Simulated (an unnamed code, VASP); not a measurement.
Al3B2W in VASP and in the unnamed code

```
Al B W
1.0
     4.63931   -1.61837   -0.00087
     4.63931    1.61837   -0.00087
    -3.97381    0.00000    4.83648
Al B W
3 2 1
Direct
  0.58210 0.58210 0.84811
  0.42345 0.42345 0.15479
  0.17955 0.17955 0.59011
  0.88218 0.88218 0.84226
  0.10920 0.10920 0.15112
  0.82351 0.82351 0.41362
```

Alike in both runs: task single point; functional r2SCAN; k mesh 10 × 10 × 6; occupations gaussian, width 0.1 eV; no spin polarisation.

|  | VASP | unnamed code |
| --- | --- | --- |
| version | VASP 6.6.1 | unnamed code |
| potentials or method | VASP PAW PBE potentials, release 64 (Al, B, W_sv) | scalar-relativistic, plane waves, PAW |
| plane-wave cutoff (eV) | 550 | 500 |
| valence electrons in the cell | 29 | 29 |

```csv
,VASP,unnamed code,unnamed code less VASP
gap on the k mesh at the Fermi level (eV),none,none,-
pressure (GPa),-3.1,-2.9,+0.20
"traceless stress, the component that is largest in VASP (GPa)",-0.42,-0.43,-0.012
rms of the force components (eV/Å),0.026,0.029,+0.0028
```

VASP's potentials were made for PBE, not for r2SCAN. Atom by atom the forces differ by 0.007 eV/Å (rms over components). A gap of «none» marks a metal or a gap that the smearing closes.

Spin-orbit coupling is off throughout.

Time and hardware:

|  | VASP | unnamed code |
| --- | --- | --- |
| wall time | not given | 51 s |
| run on | 1 core | 1 thread |
| processor | virtual AMD Turin | Arm Neoverse V2 |
| launch command | `mpirun -np 1 vasp_std > vasp.out` | `dft run input.yaml --threads 1 --pin off --max-ram 2560MiB --backend cpu --events-out ev --progress --plain --runs-dir out` |

Each time is that of a single run on a host shared with other jobs, which can slow it. A time includes anything else that the run computed. The unnamed code was a development build. These times show the scale of the cost.
